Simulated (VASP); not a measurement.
CdSe, 2 atoms in the cell. Symmetry: Imm2, No. 44, orthorhombic system. The conventional cell has a = 4.338 Å, b = 4.423 Å, c = 6.135 Å, α = 90.00°, β = 90.00°, γ = 90.00°. Cd (site symmetry mm2) has 4 Se at 2.67 to 2.68 Å within 3.5 Å. Within 3.5 Å of Se (site symmetry mm2) lie 4 Cd at 2.67 to 2.68 Å. 

| Item | Value |
| --- | --- |
| Program | VASP 6.6.1 |
| Task | single point |
| Functional | PBE |
| Potentials or basis | VASP PAW PBE potentials, release 64 (Cd, Se) |
| Cutoff | 500 eV |
| k mesh | 8 × 8 × 8 |
| Occupations | gaussian, width 0.01 eV |
| Spin | no spin polarisation |
| Dipole correction | no |
| Further INCAR settings | ALGO = Normal; EDIFF = 1e-06; NBANDS = 16 |

Potentials or basis: VASP PAW PBE potentials, release 64 (Cd, Se).

Command:

```sh
$ cat potpaw_PBE.64/Cd/POTCAR potpaw_PBE.64/Se/POTCAR > POTCAR
$ mpirun -np 1 vasp_std > vasp.out
```

Hardware: 1 thread of Intel(R) Xeon(R) Processor (Emerald Rapids), with other jobs on the host.

Task: How long does it take, and how much memory?

Result: It took 40 s on 1 thread of Intel(R) Xeon(R) Processor (Emerald Rapids), on a shared host, peak memory 0.23 GiB. Counts: scf iterations 12, k points 95.
